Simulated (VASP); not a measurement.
# Mo60S119 (a cell with a defect) in VASP: notebook, part 2 of 2

VASP 6.6.1.

## 3. Single point, PBE

Contents of INCAR:

```
PREC     = Accurate       # precision mode
ENCUT    = 400            # plane-wave cutoff, eV
EDIFF    = 1E-6           # SCF threshold, eV
ISMEAR   = -1             # smearing method
SIGMA    = 0.01           # smearing width, eV
LREAL    = Auto         
LASPH    = T              # aspherical terms in the spheres
NELM     = 120            # most SCF steps
ALGO     = Normal         # electronic algorithm
ISIF     = 2              # what is computed and relaxed
LWAVE    = F              # write WAVECAR
LCHARG   = F              # write CHGCAR
GGA      = PE             # functional
NELECT   = 1552.0       
NBANDS   = 872            # bands
GGA_COMPAT= F            
LUSENCCL = F
```

Contents of KPOINTS:

```
Automatic mesh
0
Gamma
  1 1 1
```

Contents of POSCAR:

```
Mo60S119
1.0
   15.6116446600      0.0000001400      0.0000000000
   -0.0000001500     16.2240970400      0.0000000000
    0.0000000000      0.0000000000     12.0827026900
Mo S
60 119
Direct
    0.0022313494      0.2224468943      0.2512593480
    0.1015978164      0.0570507550      0.2524216707
   -0.0002582677      0.1111997170      0.7498541703
    0.0996453657      0.2779240641      0.7500052954
   -0.0001977957      0.5552754016      0.2498652890
    0.1010612970      0.3890143143      0.2488036060
[... 171 lines left out ...]
    0.7992875439      0.7769481936      0.1212788262
    0.9003886168      0.9439336954      0.1212746881
```

Potentials or basis: VASP PAW PBE potentials, release 64 (Mo_sv, S).

Run with:

```sh
> cat potpaw_PBE.64/Mo_sv/POTCAR potpaw_PBE.64/S/POTCAR > POTCAR
> mpirun -np 1 vasp_gam > vasp.out
```

OUTCAR:

```text
PREC = Accurate
   ENCUT = 400
   EDIFF = 1E-6
   ISMEAR = -1
   LREAL = Auto
   LASPH = T
   NELM = 120
   ISIF = 2
   GGA = PE
   NELECT = 1552.0

 ion  position               nearest neighbor table
   1  0.002  0.222  0.251-  63 2.39  67 2.39 159 2.39  68 2.39 163 2.40  64 2.41   2 3.10   6 3.11
                            54 3.13  49 3.13  50 3.14  13 3.18
   2  0.102  0.057  0.252-  63 2.38  67 2.39  91 2.39  80 2.40  84 2.40  87 2.41   1 3.10  14 3.11
                            21 3.13  50 3.13   9 3.15  13 3.20
   3  1.000  0.111  0.750- 157 2.39  62 2.39  65 2.39  66 2.39  61 2.39 161 2.39  12 3.12  15 3.12
                             4 3.12  52 3.12  51 3.12  60 3.12
   4  0.100  0.278  0.750-  61 2.39  65 2.39  70 2.39  74 2.39  89 2.39  85 2.39  19 3.12  16 3.12
                             3 3.12  15 3.12  52 3.12   7 3.12
   5  1.000  0.555  0.250-  71 2.39  72 2.39  75 2.39 171 2.39  76 2.39 167 2.39  54 3.12  58 3.12
                            10 3.13   6 3.13  53 3.13  17 3.14
   6  0.101  0.389  0.249-  68 2.38  64 2.39  71 2.39  75 2.40  95 2.40  99 2.40  13 3.10   1 3.11
                            17 3.11   5 3.13  54 3.14  18 3.19
   7  0.999  0.445  0.750- 165 2.39  74 2.39  70 2.39 169 2.39  69 2.39  73 2.39  19 3.12  52 3.12
[... 474 lines left out ...]
      4     -53.4124      2.00000
      5     -53.4099      2.00000
      6     -53.4094      2.00000
[... 780 lines left out ...]
    787       9.1727      0.00000
    788       9.1973      0.00000
 [bands above 788 left out]

------------------------ aborting loop because EDIFF is reached ----------------------------------------

  FORCE on cell =-STRESS in cart. coord.  units (eV):
  Direction    XX          YY          ZZ          XY          YZ          ZX
  --------------------------------------------------------------------------------------
  -------------------------------------------------------------------------------------
  Total       96.9873574     96.4436558     55.5849292     -1.8986729     -2.1010700     -3.4121942
  in kB       50.7752917     50.4906504     29.1000917     -0.9940024     -1.0999624     -1.7863685
  external PRESSURE =      43.4553446 kB  Pullay stress =       0.0000000 kB

 VOLUME and BASIS-vectors are now :
 -----------------------------------------------------------------------------
  energy-cutoff  :      400.00
  volume of cell :     3060.37
      direct lattice vectors                 reciprocal lattice vectors
    15.611644660  0.000000140  0.000000000     0.064054750  0.000000001 -0.000000000
    -0.000000150 16.224097040  0.000000000    -0.000000001  0.061636712  0.000000000
     0.000000000  0.000000000 12.082702690     0.000000000 -0.000000000  0.082762940

 POSITION                                       TOTAL-FORCE (eV/Angst)
 -----------------------------------------------------------------------------------
      0.03484      3.60900      3.03589         0.024916      0.008228      0.022950
      1.58611      0.92560      3.04994         0.015004      0.020633      0.012866
     15.60761      1.80412      9.06027        -0.001661      0.000382      0.005325
      1.55563      4.50907      9.06209         0.002727     -0.002130     -0.000157
     15.60856      9.00884      3.01905         0.015080      0.003498      0.001674
      1.57773      6.31141      3.00622         0.020477      0.033363      0.033300
[... 171 lines left out ...]
     12.47819     12.60528      1.46538         0.006099      0.009330      0.011747
     14.05655     15.31447      1.46533         0.005639      0.009614      0.015344
 -----------------------------------------------------------------------------------
    total drift:                                0.007174      0.003053     -0.000476

  FREE ENERGIE OF THE ION-ELECTRON SYSTEM (eV)
  ---------------------------------------------------
  free  energy   TOTEN  =     -1312.3475331588 eV

  energy  without entropy=    -1312.3475331588  energy(sigma->0) =    -1312.34753316
```

stdout:

```text
Offloading initialized ...    1 GPUs detected
 POSCAR found type information on POSCAR MoS
 POSCAR found :  2 types and     179 ions
 scaLAPACK will be used selectively (only on CPU)
 LDA part: xc-table for (Slater+PW92), standard interpolation
 POSCAR, INCAR and KPOINTS ok, starting setup
 FFT: planning ... GRIDC
 FFT: planning ... GRID_SOFT
 FFT: planning ... GRID
 WAVECAR not read
 entering main loop
 the old and the new charge density differ
 old charge density:  1554.00000 new 1552.00003
    0.195E+02
```

Wall time 7.1 min (1 × NVIDIA H100 80GB with 1 thread of AMD EPYC 7R13 (Zen 3), shared host); peak memory 2.4 GiB.

Results:

```yaml
Free_energy: -1312.3475 eV
Largest_force: 1.999 eV/Å
```

Caveat: the k points lie up to 0.52 Å⁻¹ apart; the cell carries a net charge on a neutralising background, which shifts energy and pressure; the cell is charged against a uniform background, so pressure and absolute levels hang on convention.

## 4. Single point, PBE

Contents of INCAR:

```
  PREC = Accurate
  ENCUT = 400
  EDIFF = 1E-6
  ISMEAR = -1
  SIGMA = 0.01
  LREAL = Auto
  LASPH = True
  NELM = 120
  ALGO = Normal
  ISIF = 2
  LWAVE = False
  LCHARG = False
  GGA = PE
  NBANDS = 872
  NELECT = 1552.0
  GGA_COMPAT = False
  LUSENCCL = False
```

KPOINTS is that of step 3.

Contents of POSCAR:

```
Mo60S119
1.0
   15.6116446600      0.0000001400      0.0000000000
   -0.0000001500     16.2240970400      0.0000000000
    0.0000000000      0.0000000000     12.0827026900
Mo S
60 119
Direct
    0.0019242068      0.2224605777      0.2507506870
    0.1014091111      0.0568000169      0.2521179307
   -0.0001645556      0.1113395707      0.7497329225
    0.0996930865      0.2780877096      0.7500026470
   -0.0003617118      0.5553677951      0.2498362392
    0.1008173766      0.3885631336      0.2479959225
[... 171 lines left out ...]
    0.7992918356      0.7769358046      0.1213062208
    0.9004003388      0.9439033085      0.1212236234
```

Potentials or basis: VASP PAW PBE potentials, release 64 (Mo_sv, S).

Run with:

```sh
> cat potpaw_PBE.64/Mo_sv/POTCAR potpaw_PBE.64/S/POTCAR > POTCAR
> mpirun -np 1 vasp_gam > vasp.out
```

OUTCAR:

```text
PREC = Accurate
   ENCUT = 400
   EDIFF = 1E-6
   ISMEAR = -1
   LREAL = Auto
   LASPH = True
   NELM = 120
   ISIF = 2
   GGA = PE
   NELECT = 1552.0

 ion  position               nearest neighbor table
   1  0.002  0.222  0.251-  63 2.39 159 2.39  67 2.39 163 2.39  68 2.40  64 2.41   2 3.10   6 3.11
                            49 3.13  54 3.13  50 3.14  13 3.15
   2  0.101  0.057  0.252-  63 2.38  67 2.39  80 2.39  91 2.40  84 2.40  87 2.41  14 3.10   1 3.10
[... 1277 lines left out ...]
  Total       98.3296655     96.0860767     56.8576583     -3.1850433     -2.1400578     -3.2187088
  in kB       51.4780233     50.3034488     29.7663970     -1.6674493     -1.1203734     -1.6850740
  external PRESSURE =      43.8492897 kB  Pullay stress =       0.0000000 kB

 VOLUME and BASIS-vectors are now :
 -----------------------------------------------------------------------------
  energy-cutoff  :      400.00
  volume of cell :     3060.37
      direct lattice vectors                 reciprocal lattice vectors
    15.611644660  0.000000140  0.000000000     0.064054750  0.000000001 -0.000000000
    -0.000000150 16.224097040  0.000000000    -0.000000001  0.061636712  0.000000000
     0.000000000  0.000000000 12.082702690     0.000000000 -0.000000000  0.082762940

 POSITION                                       TOTAL-FORCE (eV/Angst)
 -----------------------------------------------------------------------------------
      0.03004      3.60922      3.02975         0.013453     -0.003967      0.019454
      1.58316      0.92153      3.04627         0.002050      0.012400      0.015218
     15.60908      1.80638      9.05880        -0.003044     -0.000672      0.003531
      1.55637      4.51172      9.06206         0.002872     -0.004072     -0.001101
     15.60600      9.01034      3.01870         0.012007      0.002375      0.002382
      1.57393      6.30409      2.99646        -0.000283     -0.004760      0.019923
[... 171 lines left out ...]
     12.47826     12.60508      1.46571         0.002643      0.003451      0.013639
     14.05673     15.31398      1.46471         0.002907      0.003463      0.015193
 -----------------------------------------------------------------------------------
    total drift:                                0.008825      0.002685      0.001227

  FREE ENERGIE OF THE ION-ELECTRON SYSTEM (eV)
  ---------------------------------------------------
  free  energy   TOTEN  =     -1311.1008288281 eV

  energy  without entropy=    -1311.1008285593  energy(sigma->0) =    -1311.10082869
```

stdout:

```text
Offloading initialized ...    1 GPUs detected
 POSCAR found type information on POSCAR MoS
 POSCAR found :  2 types and     179 ions
 scaLAPACK will be used selectively (only on CPU)
 LDA part: xc-table for (Slater+PW92), standard interpolation
 POSCAR, INCAR and KPOINTS ok, starting setup
 FFT: planning ... GRIDC
 FFT: planning ... GRID_SOFT
 FFT: planning ... GRID
 WAVECAR not read
 entering main loop
 the old and the new charge density differ
 old charge density:  1554.00000 new 1552.00003
    0.195E+02
```

It took 7.1 min on 1 × NVIDIA H100 80GB with 1 thread of AMD EPYC 7R13 (Zen 3), shared host; peak memory 2.4 GiB.

Results:

```
Free energy   : -1311.1008 eV
Largest force : 1.774 eV/Å
```

Levels at points of the mesh, in eV from the Fermi level:
```csv
k point,band 773,band 774,band 775,band 776,band 777,band 778,band 779,band 780
"(0.00, 0.00, 0.00)",-0.63,-0.54,-0.53,-0.15,0.15,0.63,0.77,0.91
```

Caveat: the k points lie up to 0.52 Å⁻¹ apart; the cell carries a net charge on a neutralising background, which shifts energy and pressure; the cell is charged against a uniform background, so pressure and absolute levels hang on convention.
